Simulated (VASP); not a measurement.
**Fe: single point with PBE**

Crystal: Fe.

```
Fe
1.0
     2.86600    0.00000    0.00000
     0.00000    2.86600    0.00000
     0.00000    0.00000    2.86600
Fe
2
Cartesian
  -0.0200 0.0000 0.0000
  1.4903 1.4330 1.4330
```

| Property | Result |
| --- | --- |
| Program | VASP 6.6.1 |
| Task | single point |
| Functional | PBE |
| Potentials or basis | VASP PAW PBE potentials, release 64 (Fe) |
| Cutoff | 600 eV |
| k mesh | 2 × 2 × 2 |
| Occupations | fermi-dirac, width 0.272114 eV |
| Spin | non-collinear spin, typed start |
| Starting moments | [[0.0, 0.0, 2.0], [0.174, 0.0, 1.992]] μB |

```yaml
Pressure: 9.5 GPa
Largest_force: 0.158 eV/Å
Band_gap_on_the_k_mesh: zero (bands 16 and 17 overlap by 0.43 eV)
Net_moment: 4.69 μB per cell
Valence_electrons_inside_the_program's_atomic_spheres: Fe 7.22
```

Forces on the atoms (eV/Å):
```
Fe   0.158  0.000  0.000
Fe  -0.158  0.000  0.000
```

Stress tensor (GPa, compression positive):
```
8.58 0.00 0.00
0.00 9.96 0.00
0.00 0.00 9.96
```

Levels at points of the mesh, in eV from the Fermi level:
| k point | band 13 | band 14 | band 15 | band 16 | band 17 | band 18 | band 19 | band 20 |
| --- | --- | --- | --- | --- | --- | --- | --- | --- |
| (0.00, 0.00, 0.00) | -0.60 | -0.60 | -0.10 | -0.10 | -0.05 | 1.36 | 1.42 | 1.95 |
| (0.50, 0.00, 0.00) | -1.05 | -0.60 | -0.35 | -0.24 | -0.24 | -0.22 | -0.22 | 0.06 |
| (0.00, 0.50, 0.00) | -0.99 | -0.99 | -0.30 | -0.30 | -0.14 | -0.14 | -0.12 | -0.12 |
| (0.00, 0.00, 0.50) | -0.99 | -0.99 | -0.30 | -0.30 | -0.14 | -0.14 | -0.12 | -0.12 |
| (0.50, 0.50, 0.00) | -0.09 | -0.09 | 0.19 | 0.19 | 0.45 | 0.45 | 1.29 | 1.29 |
| (0.00, 0.50, 0.50) | -0.12 | -0.12 | 0.15 | 0.15 | 0.49 | 0.49 | 1.22 | 1.22 |
| (0.50, 0.00, 0.50) | -0.09 | -0.09 | 0.19 | 0.19 | 0.45 | 0.45 | 1.29 | 1.29 |
| (0.50, 0.50, 0.50) | -1.08 | -1.08 | -1.08 | -1.08 | 1.68 | 1.68 | 1.69 | 1.69 |

Moments on the atoms (μB; x, y, z):
```
Fe  -0.01  0.00  2.26
Fe   0.21  0.00  2.25
```

Run time: 25 s on 1 thread of Intel Xeon 8481C, with other jobs on the host, peak memory 0.19 GiB.

Caveat: the k points lie up to 1.10 Å⁻¹ apart, too coarse for converged energies, forces and pressures; so wide a smearing shifts energies and pressures.
